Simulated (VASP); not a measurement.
## Mn: single point with PBEsol

Mn:

```
Mn
1.0
     2.45095    0.00000    0.00000
    -1.22547    2.12258    0.00000
     0.00000    0.00000    3.97464
Mn
2
Direct
  0.33333 0.66667 0.25000
  0.66667 0.33333 0.75000
```

```json
{
 "Program": "VASP 6.6.1",
 "Task": "single point",
 "Functional": "PBEsol",
 "Potentials or basis": "VASP PAW PBE potentials, release 64 (Mn_pv)",
 "Cutoff": "500 eV",
 "k mesh": "12 × 12 × 6",
 "Occupations": "gaussian, width 0.1 eV",
 "Spin": "no spin polarisation"
}
```

* Pressure: -0.6 GPa
* Band gap on the k mesh: zero (band 13 reaches 11.78 eV, above the bottom of band 14 at 9.66 eV)

Stress tensor (GPa, compression positive):
```
-0.53  0.00  0.00
 0.00 -0.53  0.00
 0.00  0.00 -0.65
```

Levels at points of the mesh, in eV from the Fermi level:
```csv
k point,band 9,band 10,band 11,band 12,band 13,band 14,band 15,band 16,band 17,band 18
"(0.00, 0.00, 0.00)",-1.03,-1.00,-1.00,-0.50,-0.50,0.06,0.06,0.78,1.71,1.71
"(0.50, 0.00, 0.00)",-3.88,-1.35,-1.21,-0.98,-0.44,1.94,2.08,2.17,3.79,5.97
"(0.00, 0.00, 0.50)",-1.62,-1.62,-1.08,-1.08,-1.08,-1.08,1.26,1.26,1.26,1.26
"(0.50, 0.00, 0.50)",-2.79,-2.79,0.20,0.20,0.92,0.92,2.07,2.07,3.35,3.35
```

It took 46 s on 1 thread of AMD EPYC 7R13, with other jobs on the host, peak memory 0.11 GiB.

Caveat: the PAW data sets were made with another functional, which shifts forces and pressure a little; the run has no spin polarisation. Spin polarisation is off, so any magnetic state and its effect on volume and gap are missing.
